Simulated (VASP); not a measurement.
HfMo: single point with PBE

Crystal: HfMo.

```xyz
2
Lattice="1.6435 -2.4018 0.0000 1.6435 2.4018 0.0000 0.0000 0.0000 4.3988" Properties=species:S:1:pos:R:3 pbc="T T T"
Hf    0.0000    0.0000    0.0000
Mo    1.6435    0.0000    2.1994
```

- Program: VASP 6.6.1
- Task: single point
- Functional: PBE
- Potentials or basis: VASP PAW PBE potentials, release 64 (Hf_pv, Mo_sv)
- Cutoff: 520 eV
- k mesh: 10 × 10 × 6
- Occupations: fermi-dirac, width 0.05 eV
- Spin: no spin polarisation
- Dipole correction: no
- Further INCAR settings: ALGO = Normal; EDIFF = 1e-07; NBANDS = 19

```
Pressure               : 9.7 GPa
Band gap on the k mesh : zero (bands 12 and 13 overlap by 2.85 eV)
```

Stress tensor (GPa, compression positive):
```
9.75 0.00 0.00
0.00 9.89 0.00
0.00 0.00 9.36
```

Levels at points of the mesh, in eV from the Fermi level:
| k point | band 10 | band 11 | band 12 | band 13 | band 14 | band 15 |
| --- | --- | --- | --- | --- | --- | --- |
| (0.00, 0.00, 0.00) | -1.86 | -0.43 | 0.12 | 1.42 | 2.04 | 2.72 |
| (0.50, 0.00, 0.00) | -1.62 | -0.99 | -0.59 | 0.02 | 1.47 | 2.72 |
| (0.50, 0.50, 0.00) | -3.94 | -2.09 | 1.46 | 3.87 | 3.91 | 5.13 |
| (0.00, 0.00, 0.50) | -1.28 | -0.44 | 0.41 | 1.21 | 1.23 | 1.33 |
| (0.50, 0.00, 0.50) | -2.01 | -1.51 | 1.95 | 2.22 | 2.46 | 2.65 |
| (0.50, 0.50, 0.50) | -2.35 | -1.67 | 0.01 | 0.77 | 2.07 | 3.01 |

Run time: 110 s on 1 thread of AMD EPYC 7R13, with other jobs on the host, peak memory 0.22 GiB.

Caveat: the cell stands under pressure; spin-orbit coupling is left out, which moves the levels of the heavy elements.
